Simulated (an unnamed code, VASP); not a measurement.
## K2Li2C: VASP beside the unnamed code

```
K Li C
1.0
     4.05474    0.00000    0.00000
     0.00000    4.05474    0.00000
     0.00000    0.00000    6.59085
K Li C
2 2 1
Direct
  0.50000 0.50000 0.79523
  0.50000 0.50000 0.20477
  0.00000 0.50000 0.00000
  0.50000 0.00000 0.00000
  0.00000 0.00000 0.00000
```

Alike in both runs: task relaxation of cell and atoms; functional PBE; k mesh 4 × 4 × 4; occupations gaussian, width 0.1 eV; no spin polarisation.

|  | VASP | unnamed code |
| --- | --- | --- |
| version | VASP 6.6.1 | unnamed code |
| potentials or method | VASP PAW PBE potentials, release 64 (K_sv, Li_sv, C) | scalar-relativistic, plane waves, PAW |
| plane-wave cutoff (eV) | 600 | 420 |
| valence electrons in the cell | 28 | 28 |

```tsv
	VASP	unnamed code	unnamed code less VASP
gap on the k mesh at the Fermi level, each at its own relaxed structure (eV)	none	none	-
relaxed volume (Å³/atom)	29.32	32.31	+2.981
relaxed length of the cell vector where the two differ most in proportion (Å)	8.600	9.560	+0.9600
```

A gap of «none» marks a metal or a gap that the smearing closes. One of these differences is far larger than is usual between the two programs; its cause wasn't traced.

The k mesh is coarse, so the values compare programs but aren't converged. Noted on VASP's run: the cutoff is under 1.25 times that of the potentials, so the pressure is a little rough; the volume moved by over 15 %.

Run times:

|  | VASP | unnamed code |
| --- | --- | --- |
| wall time | not given | 41 s |
| run on | 1 core | 1 thread |
| processor | Intel Xeon Platinum 8488C (Sapphire Rapids) | Arm Neoverse V2 |
| launch command | `mpirun -np 1 vasp_std > vasp.out` | `dft run input.yaml --threads 1 --pin off --max-ram 2560MiB --backend cpu --events-out ev --progress --plain --runs-dir out` |

Each time is that of a single run on a host shared with other jobs, which can slow it. The unnamed code's time covers its whole relaxation, of 15 steps. The unnamed code was a development build. These times show the scale of the cost.
